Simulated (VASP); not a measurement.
# Fe2O3 (R-3c) in VASP: further runs

The runs below take Fe2O3 through single point, with PBE+U.

Program: VASP 6.6.1. These are calculated values, not measurements. Logs are shortened: lines on timing, memory, paths and dates and some standing lists are left out, and cuts for length are marked.

### Step 1. The cell of the first run

Symmetry: R-3c, No. 167, trigonal system. Conventional cell: a = 5.170 Å, b = 5.170 Å, c = 13.940 Å, α = 90.00°, β = 90.00°, γ = 120.00°. Within 2.6 Å of Fe (site symmetry 3) lie 6 O at 2.00 to 2.15 Å. Within 2.6 Å of O (site symmetry 2) lie 4 Fe at 2.00 to 2.15 Å.

### Step 2. Single point, PBE+U, collinear spin, antiferromagnetic start

INCAR reads:

```
  PREC = Accurate
  ENCUT = 600
  EDIFF = 1E-6
  ISMEAR = 0
  SIGMA = 0.05
  LREAL = F
  LASPH = T
  NELM = 200
  ALGO = Normal
  ISIF = 2
  LWAVE = F
  LCHARG = F
  ISPIN = 2
  MAGMOM = 5 -5 -5 5 0 0 0 0 0 0
  LORBIT = 11
  LMAXMIX = 4
  LDAU = T
  LDAUTYPE = 2
  LDAUL = 2 -1
  LDAUU = 4 0
  LDAUJ = 0 0
  LDAUPRINT = 1
  GGA = PE
  NBANDS = 49
  GGA_COMPAT = F
```

KPOINTS reads:

```
regular mesh
0
Gamma
  3 3 3
```

POSCAR reads:

```
Fe2O3
1.0
    2.5847951742      1.4923321896      4.6467741412
   -2.5847951742      1.4923321896      4.6467741412
    0.0000000000     -2.9846643792      4.6467741412
Fe O
4 6
Direct
    0.3549336524      0.3549336524      0.3549336524
    0.1450663476      0.1450663476      0.1450663476
    0.6450663476      0.6450663476      0.6450663476
    0.8549336524      0.8549336524      0.8549336524
    0.5536335344      0.9463664656      0.2500000000
    0.2500000000      0.5536335344      0.9463664656
    0.9463664656      0.2500000000      0.5536335344
    0.4463664656      0.0536335344      0.7500000000
    0.7500000000      0.4463664656      0.0536335344
    0.0536335344      0.7500000000      0.4463664656
```

Potentials or basis: VASP PAW PBE potentials, release 64 (Fe, O).

Launch:

```sh
cat potpaw_PBE.64/Fe/POTCAR potpaw_PBE.64/O/POTCAR > POTCAR
mpirun -np 1 vasp_std > vasp.out
```

OUTCAR:

```text
PREC = Accurate
   ENCUT = 600
   EDIFF = 1E-6
   ISMEAR = 0
   LREAL = F
   LASPH = T
   NELM = 200
   ISIF = 2
   ISPIN = 2
   LORBIT = 11
   GGA = PE

 ion  position               nearest neighbor table
   1  0.355  0.355  0.355-   9 2.00   8 2.00  10 2.00   7 2.15   6 2.15   5 2.15   2 2.93   3 3.04
                             3 3.04   3 3.04
   2  0.145  0.145  0.145-  10 2.00   8 2.00   9 2.00   6 2.15   7 2.15   5 2.15   1 2.93   4 3.04
                             4 3.04   4 3.04
   3  0.645  0.645  0.645-   6 2.00   5 2.00   7 2.00  10 2.15   9 2.15   8 2.15   4 2.93   1 3.04
                             1 3.04   1 3.04
   4  0.855  0.855  0.855-   7 2.00   5 2.00   6 2.00   9 2.15  10 2.15   8 2.15   3 2.93   2 3.04
                             2 3.04   2 3.04
   5  0.554  0.946  0.250-   3 2.00   4 2.00   1 2.15   2 2.15
   6  0.250  0.554  0.946-   3 2.00   4 2.00   2 2.15   1 2.15
   7  0.946  0.250  0.554-   4 2.00   3 2.00   1 2.15   2 2.15
   8  0.446  0.054  0.750-   1 2.00   2 2.00   3 2.15   4 2.15
   9  0.750  0.446  0.054-   1 2.00   2 2.00   4 2.15   3 2.15
  10  0.054  0.750  0.446-   2 2.00   1 2.00   3 2.15   4 2.15

  LATTYP: Found a trigonal (rhomboedric) cell.
 ALAT       =     5.5227467239
 COS(alpha) =     0.5619012534

  Lattice vectors:

 A1 = (   2.5847951742,   1.4923321896,   4.6467741412)
 A2 = (  -2.5847951742,   1.4923321896,   4.6467741412)
 A3 = (   0.0000000000,  -2.9846643792,   4.6467741412)

Analysis of symmetry for initial positions (statically):
=====================================================================
 Subroutine PRICEL returns:
 Original cell was already a primitive cell.

 Routine SETGRP: Setting up the symmetry group for a
 trigonal (rhombohedral) supercell.

 Subroutine GETGRP returns: Found 12 space group operations
 (whereof  6 operations were pure point group operations)
 out of a pool of 12 trial point group operations.

The static configuration has the point symmetry S_6 .
 The point group associated with its full space group is D_3d.

Analysis of symmetry for dynamics (positions and initial velocities):
=====================================================================
 Subroutine PRICEL returns:
 Original cell was already a primitive cell.

 Routine SETGRP: Setting up the symmetry group for a
 trigonal (rhombohedral) supercell.

 Subroutine GETGRP returns: Found 12 space group operations
 (whereof  6 operations were pure point group operations)
 out of a pool of 12 trial point group operations.

The dynamic configuration has the point symmetry S_6 .
 The point group associated with its full space group is D_3d.

Analysis of structural, dynamic, and magnetic symmetry:
=====================================================================
 Subroutine PRICEL returns:
 Original cell was already a primitive cell.

 Routine SETGRP: Setting up the symmetry group for a
 trigonal (rhombohedral) supercell.

 Subroutine GETGRP returns: Found 12 space group operations
 (whereof  6 operations were pure point group operations)
 out of a pool of 12 trial point group operations.

The overall configuration has the point symmetry S_6 .
 The point group associated with its full space group is D_3d.

 Subroutine INISYM returns: Found 12 space group operations
 (whereof  6 operations are pure point group operations),
 and found     1 'primitive' translations

----------------------------------------------------------------------------------------

                                     Primitive cell

  volume of cell :     107.5460

  direct lattice vectors                    reciprocal lattice vectors
     2.584795174  1.492332190  4.646774141     0.193438925  0.111682015  0.071734352
    -2.584795174  1.492332190  4.646774141    -0.193438925  0.111682015  0.071734352
     0.000000000 -2.984664379  4.646774141     0.000000000 -0.223364031  0.071734352

  length of vectors
     5.522746724  5.522746724  5.522746724     0.234600315  0.234600315  0.234600315

  position of ions in fractional coordinates (direct lattice)
     0.354933652  0.354933652  0.354933652
     0.145066348  0.145066348  0.145066348
     0.645066348  0.645066348  0.645066348
     0.854933652  0.854933652  0.854933652
     0.553633534  0.946366466  0.250000000
     0.250000000  0.553633534  0.946366466
     0.946366466  0.250000000  0.553633534
     0.446366466  0.053633534  0.750000000
     0.750000000  0.446366466  0.053633534
[... 71 lines left out ...]
   IBRION =     -1    ionic relax: 0-MD 1-quasi-New 2-CG
   NFREE  =      0    steps in history (QN), initial steepest desc. (CG)
   ISIF   =      2    stress and relaxation
   ISYM   =      2    0-nonsym 1-usesym 2-fastsym
   POTIM  = 0.5000    time-step for ionic-motion
   TEBEG  =    0.0;   TEEND  =   0.0 temperature during run
   PSTRESS=    0.0 pullay stress
   NELECT =      68.0000    total number of electrons
   NUPDOWN=      -1.0000    fix difference up-down
   EMIN   =  10.00;   EMAX   =-10.00  energy-range for DOS
   EFERMI =   0.00;   METHOD = LEGACY
   ISMEAR =     0;   SIGMA  =   0.05  broadening in eV -4-tet -1-fermi 0-gaus
   EFERMI_NEDOS =   21; number of points for ismear=-14 and -15
   IALGO  =     38    algorithm
   IMIX   =      4    mixing-type and parameters
     AMIX     =   0.40;   BMIX     =  1.00
     AMIX_MAG =   1.60;   BMIX_MAG =  1.00
  volume/ion in A,a.u.               =      10.75        72.58
  Fermi-wavevector in a.u.,A,eV,Ry     =   1.405119  2.655289 26.862775  1.974358
  Thomas-Fermi vector in A             =   2.527612
   LORBIT       =     11    0 simple, 1 ext, 2 COOP (PROOUT), +10 PAW based schemes
 LDA+U is selected, type is set to LDAUTYPE =  2
   angular momentum for each species LDAUL =     2   -1
   U (eV)           for each species LDAUU =   4.0  0.0
   J (eV)           for each species LDAUJ =   0.0  0.0
   GGA     = PE    functional components
   LHFCALC =     F    Hartree Fock is set to
   AEXX    =    0.0000 exact exchange contribution
   IVDW    =     0    specifies the selected vdW correction
   LEPSILON=     F    determine dielectric tensor
   LRPA    =     F    only Hartree local field effects (RPA)
 spin polarized calculation
 Gauss-broadening in eV      SIGMA  =   0.05
  energy-cutoff  :      600.00
  volume of cell :      107.55
 maximum number of plane-waves:      3600
 NGX is ok and might be reduce to    48

 number of electron      67.9999998 magnetization       0.0000000

atom =   1  type =  1  l = 2

 onsite density matrix

spin component  1
[... 116 lines left out ...]
  o =  0.0804  v =  0.0000  0.0000  0.0000  0.0000  0.0000  0.7520  0.6090  0.0000  0.0003  0.2521      0.0000  0.0000  0.0000  0.0000  0.0000  0.0000  0.0000  0.0000  0.0000  0.0000
  o =  0.0804  v =  0.0000  0.0000  0.0000  0.0000  0.0000 -0.2521  0.0003  0.0000 -0.6090  0.7520      0.0000  0.0000  0.0000  0.0000  0.0000  0.0000  0.0000  0.0000  0.0000  0.0000
  o =  0.0813  v =  0.0000  0.0000  0.0000  0.0000  0.0000 -0.0000 -0.0000  1.0000  0.0000 -0.0000      0.0000  0.0000  0.0000  0.0000  0.0000  0.0000  0.0000  0.0000  0.0000  0.0000
  o =  0.2760  v =  0.0000  0.0000  0.0000  0.0000  0.0000 -0.5773  0.7932  0.0000  0.0001 -0.1938      0.0000  0.0000  0.0000  0.0000  0.0000  0.0000  0.0000  0.0000  0.0000  0.0000
  o =  0.2760  v =  0.0000  0.0000  0.0000  0.0000  0.0000  0.1938  0.0001  0.0000 -0.7932 -0.5773      0.0000  0.0000  0.0000  0.0000  0.0000  0.0000  0.0000  0.0000  0.0000  0.0000
  o =  0.9760  v = -0.7724 -0.6316 -0.0000  0.0000 -0.0667  0.0000  0.0000  0.0000  0.0000  0.0000      0.0000  0.0000  0.0000  0.0000  0.0000  0.0000  0.0000  0.0000  0.0000  0.0000
  o =  0.9760  v = -0.0667 -0.0000  0.0000 -0.6316  0.7724  0.0000  0.0000  0.0000  0.0000  0.0000      0.0000  0.0000  0.0000  0.0000  0.0000  0.0000  0.0000  0.0000  0.0000  0.0000
  o =  0.9787  v = -0.0000 -0.0000  1.0000  0.0000 -0.0000  0.0000  0.0000  0.0000  0.0000  0.0000      0.0000  0.0000  0.0000  0.0000  0.0000  0.0000  0.0000  0.0000  0.0000  0.0000
  o =  1.0321  v = -0.6293  0.7753  0.0000 -0.0000 -0.0543  0.0000  0.0000  0.0000  0.0000  0.0000      0.0000  0.0000  0.0000  0.0000  0.0000  0.0000  0.0000  0.0000  0.0000  0.0000
  o =  1.0321  v =  0.0543 -0.0000  0.0000 -0.7753 -0.6293  0.0000  0.0000  0.0000  0.0000  0.0000      0.0000  0.0000  0.0000  0.0000  0.0000  0.0000  0.0000  0.0000  0.0000  0.0000

 number of electron      67.9999998 magnetization      -0.0000000

 Free energy of the ion-electron system (eV)
  ---------------------------------------------------
  ext. energy  EPLUGINS =         0.00000000
  ---------------------------------------------------
  free energy    TOTEN  =       -67.99514792 eV

  energy without entropy =      -67.99514792  energy(sigma->0) =      -67.99514792

 E-fermi :   3.2365     XC(G=0): -11.2495

 val. band max:        3.0034230153   @ k =   0.0000   0.0000   0.0000
 cond. band min:       4.7948654864   @ k =  -0.3333   0.3333   0.0000
 fundamental gap:      1.7914424710
 Fermi energy:         3.2365235619

 spin component 1

 k-point     1 :       0.0000    0.0000    0.0000
  band No.  band energies     occupation
      1     -15.2506      1.00000
      2     -13.8661      1.00000
      3     -13.8661      1.00000
      4     -13.8372      1.00000
      5     -13.7344      1.00000
      6     -13.7344      1.00000
[... 283 lines left out ...]
     45      10.8914      0.00000
     46      11.4736      0.00000
 Fermi energy:         3.2365235619

 spin component 2

 k-point     1 :       0.0000    0.0000    0.0000
  band No.  band energies     occupation
      1     -15.2506      1.00000
      2     -13.8661      1.00000
      3     -13.8661      1.00000
      4     -13.8372      1.00000
      5     -13.7344      1.00000
      6     -13.7344      1.00000
[... 283 lines left out ...]
     45      10.8914      0.00000
     46      11.4736      0.00000
 [bands above 46 left out]

------------------------ aborting loop because EDIFF is reached ----------------------------------------

  FORCE on cell =-STRESS in cart. coord.  units (eV):
  Direction    XX          YY          ZZ          XY          YZ          ZX
  --------------------------------------------------------------------------------------
  -------------------------------------------------------------------------------------
  Total       -4.9772904     -4.9772904     -3.2999661     -0.0000000     -0.0000000      0.0000000
  in kB      -74.1496501    -74.1496501    -49.1615542     -0.0000000     -0.0000000      0.0000000
  external PRESSURE =     -65.8202848 kB  Pullay stress =       0.0000000 kB

 VOLUME and BASIS-vectors are now :
 -----------------------------------------------------------------------------
  energy-cutoff  :      600.00
  volume of cell :      107.55
      direct lattice vectors                 reciprocal lattice vectors
     2.584795174  1.492332190  4.646774141     0.193438925  0.111682015  0.071734352
    -2.584795174  1.492332190  4.646774141    -0.193438925  0.111682015  0.071734352
     0.000000000 -2.984664379  4.646774141     0.000000000 -0.223364031  0.071734352

 POSITION                                       TOTAL-FORCE (eV/Angst)
 -----------------------------------------------------------------------------------
      0.00000      0.00000      4.94789         0.000000      0.000000      0.188755
      0.00000      0.00000      2.02227         0.000000      0.000000     -0.188755
      0.00000      0.00000      8.99243         0.000000      0.000000     -0.188755
      0.00000      0.00000     11.91805         0.000000      0.000000      0.188755
     -1.01513      1.49233      8.13185         0.225345      0.000000     -0.000000
     -0.78483     -1.62530      8.13185        -0.112672      0.195154     -0.000000
      1.79996      0.13297      8.13185        -0.112672     -0.195154     -0.000000
      1.01513     -1.49233      5.80847        -0.225345      0.000000     -0.000000
      0.78483      1.62530      5.80847         0.112672     -0.195154     -0.000000
     -1.79996     -0.13297      5.80847         0.112672      0.195154     -0.000000
 -----------------------------------------------------------------------------------
    total drift:                                0.000000     -0.000000     -0.000000

  FREE ENERGIE OF THE ION-ELECTRON SYSTEM (eV)
  ---------------------------------------------------
  free  energy   TOTEN  =       -67.9951479229 eV

  energy  without entropy=      -67.9951479229  energy(sigma->0) =      -67.99514792

 total charge

# of ion       s       p       d       tot
------------------------------------------
    1        0.359   0.490   5.766   6.615
    2        0.359   0.490   5.766   6.615
    3        0.359   0.490   5.766   6.615
    4        0.359   0.490   5.766   6.615
    5        1.558   3.448   0.000   5.005
    6        1.558   3.448   0.000   5.005
    7        1.558   3.448   0.000   5.005
    8        1.558   3.448   0.000   5.005
    9        1.558   3.448   0.000   5.005
   10        1.558   3.448   0.000   5.005
--------------------------------------------------
tot         10.782  22.643  23.066  56.491

 magnetization (x)

# of ion       s       p       d       tot
------------------------------------------
    1        0.019   0.029   4.196   4.244
    2       -0.019  -0.029  -4.196  -4.244
    3       -0.019  -0.029  -4.196  -4.244
    4        0.019   0.029   4.196   4.244
    5        0.000   0.000   0.000   0.000
    6        0.000   0.000   0.000   0.000
    7        0.000   0.000   0.000   0.000
    8        0.000   0.000   0.000   0.000
    9        0.000   0.000   0.000   0.000
   10        0.000   0.000   0.000   0.000
--------------------------------------------------
tot          0.000  -0.000   0.000  -0.000
```

Run time: 3.1 min. Hardware: 1 thread of Oxide Virtual Turin-like, shared host; peak memory 0.38 GiB.

What came out:

| Item | Value |
| --- | --- |
| Free energy | -67.9951 eV |
| Pressure | -6.6 GPa |
| Largest force | 0.225 eV/Å |
| Band gap on the k mesh | 1.79 eV (least direct gap 1.93 eV) |
| Net moment | 0.00 μB per cell |
| Site moments | Fe +4.24, -4.24 (each value once); O +0.00 μB |
| Valence electrons inside the program's atomic spheres | Fe 6.62; O 5.00 |

Forces on the atoms (eV/Å):
```
Fe   0.000  0.000  0.189
Fe   0.000  0.000 -0.189
Fe   0.000  0.000 -0.189
Fe   0.000  0.000  0.189
O    0.225  0.000  0.000
O   -0.113  0.195  0.000
O   -0.113 -0.195  0.000
O   -0.225  0.000  0.000
O    0.113 -0.195  0.000
O    0.113  0.195  0.000
```

Stress tensor (GPa, compression positive):
```
-7.41  0.00  0.00
 0.00 -7.41  0.00
 0.00  0.00 -4.92
```

Eigenvalues of the final occupation matrices:
```tsv
site	spin	trace	eigenvalues
site 1 d	1	5.00	0.98 0.98 0.98 1.03 1.03
site 1 d	2	0.79	0.08 0.08 0.08 0.28 0.28
site 2 d	1	0.79	0.08 0.08 0.08 0.28 0.28
site 2 d	2	5.00	0.98 0.98 0.98 1.03 1.03
site 3 d	1	0.79	0.08 0.08 0.08 0.28 0.28
site 3 d	2	5.00	0.98 0.98 0.98 1.03 1.03
site 4 d	1	5.00	0.98 0.98 0.98 1.03 1.03
site 4 d	2	0.79	0.08 0.08 0.08 0.28 0.28
```

Caveat: the k points lie up to 0.49 Å⁻¹ apart. A k mesh can miss the band edges.

### Step 3. Single point, PBE+U, collinear spin, ferromagnetic start (10.75 Å³/atom)

INCAR reads:

```
ALGO     = Normal         # electronic algorithm
EDIFF    = 1E-6           # SCF threshold, eV
ENCUT    = 600            # plane-wave cutoff, eV
GGA      = PE             # functional
GGA_COMPAT= False        
ISIF     = 2              # what is computed and relaxed
ISMEAR   = 0              # smearing method
ISPIN    = 2              # spin polarisation
LASPH    = True           # aspherical terms in the spheres
LCHARG   = True           # write CHGCAR
LDAU     = True           # DFT+U
LDAUJ    = 0 0          
LDAUL    = 2 -1           # shell
LDAUPRINT= 1            
LDAUTYPE = 2            
LDAUU    = 4 0            # U, eV
LELF     = True           # ELF
LMAXMIX  = 4              # l up to which the mixer works
LORBIT   = 11             # projections on sites
LREAL    = False          # projectors in reciprocal space
LVHAR    = True         
LWAVE    = False          # write WAVECAR
MAGMOM   = 4.35 4.35 4.35 4.35 0.44 0.44 0.44 0.44 0.44 0.44 # initial moments
NBANDS   = 49             # bands
NELM     = 200            # most SCF steps
PREC     = Accurate       # precision mode
SIGMA    = 0.05           # smearing width, eV
```

KPOINTS reads:

```
k-points
0
Gamma
  4 4 4
```

POSCAR reads:

```
Fe2O3
1.0
    2.5842317935      1.4920069216      4.6476369988
   -2.5842317935      1.4920069216      4.6476369988
    0.0000000000     -2.9840138432      4.6476369988
Fe O
4 6
Direct
    0.3549503718      0.3549503718      0.3549503718
    0.1450496282      0.1450496282      0.1450496282
    0.6450496282      0.6450496282      0.6450496282
    0.8549503718      0.8549503718      0.8549503718
    0.5536548590      0.9463451410      0.2500000000
    0.2500000000      0.5536548590      0.9463451410
    0.9463451410      0.2500000000      0.5536548590
    0.4463451410      0.0536548590      0.7500000000
    0.7500000000      0.4463451410      0.0536548590
    0.0536548590      0.7500000000      0.4463451410
```

Potentials or basis: VASP PAW PBE potentials, release 64 (Fe, O).

Launch:

```sh
cat potpaw_PBE.64/Fe/POTCAR potpaw_PBE.64/O/POTCAR > POTCAR
mpirun -np 1 vasp_std > vasp.out
```

Run time: 6.9 min. Hardware: 1 thread of Oxide Virtual Turin-like, shared host; peak memory 0.42 GiB.

The run converged. Its results:

```
Free energy                                           : -67.5358 eV
Pressure                                              : -4.2 GPa
Largest force                                         : 0.143 eV/Å
Band gap on the k mesh                                : 1.20 eV (least direct gap 1.39 eV)
Net moment                                            : 20.00 μB per cell
Site moments                                          : Fe +4.32; O +0.37 μB
Valence electrons inside the program's atomic spheres : Fe 6.60; O 5.01
```

Forces in eV/Å, atoms in the order of the input:
```
Fe   0.000  0.000 -0.143
Fe   0.000  0.000  0.143
Fe   0.000  0.000  0.143
Fe   0.000  0.000 -0.143
O    0.026  0.000  0.000
O   -0.013  0.023  0.000
O   -0.013 -0.023  0.000
O   -0.026  0.000  0.000
O    0.013 -0.023  0.000
O    0.013  0.023  0.000
```

Stress tensor (GPa, compression positive):
```
-4.38  0.00  0.00
 0.00 -4.38  0.00
 0.00  0.00 -3.82
```

Levels at points of the mesh, in eV from the valence-band top:
Spin up:
```csv
k point,band 42,band 43,band 44,band 45,band 46,band 47
"(0.00, 0.00, 0.00)",-0.44,0.00,0.00,3.94,7.93,9.85
"(0.50, 0.00, 0.00)",-0.81,-0.30,-0.30,7.19,7.19,8.71
"(0.50, 0.50, 0.00)",-0.29,-0.20,-0.17,7.69,7.75,8.96
"(0.50, 0.50, 0.50)",-0.32,-0.32,-0.32,6.56,6.56,10.42
```
Spin down:
```csv
k point,band 21,band 22,band 23,band 24,band 25,band 26,band 27,band 28
"(0.00, 0.00, 0.00)",-1.73,-0.92,-0.92,-0.73,1.43,1.43,1.46,1.74
"(0.50, 0.00, 0.00)",-1.75,-1.75,-0.90,-0.90,1.33,1.33,1.72,1.72
"(0.50, 0.50, 0.00)",-1.70,-1.63,-1.45,-1.02,1.33,1.37,1.47,1.53
"(0.50, 0.50, 0.50)",-1.44,-1.44,-1.44,-1.44,1.65,1.65,1.65,1.65
```

Eigenvalues of the final occupation matrices:
```csv
site,spin,trace,eigenvalues
site 1 d,1,5.02,0.98 0.98 0.98 1.04 1.04
site 1 d,2,0.75,0.06 0.06 0.08 0.27 0.27
site 2 d,1,5.02,0.98 0.98 0.98 1.04 1.04
site 2 d,2,0.75,0.06 0.06 0.08 0.27 0.27
site 3 d,1,5.02,0.98 0.98 0.98 1.04 1.04
site 3 d,2,0.75,0.06 0.06 0.08 0.27 0.27
site 4 d,1,5.02,0.98 0.98 0.98 1.04 1.04
site 4 d,2,0.75,0.06 0.06 0.08 0.27 0.27
```

Caveat: the cell stands under tension; the run started ferromagnetic, and an antiferromagnetic order may lie lower in energy.

(Continued in part 2 of 2.)
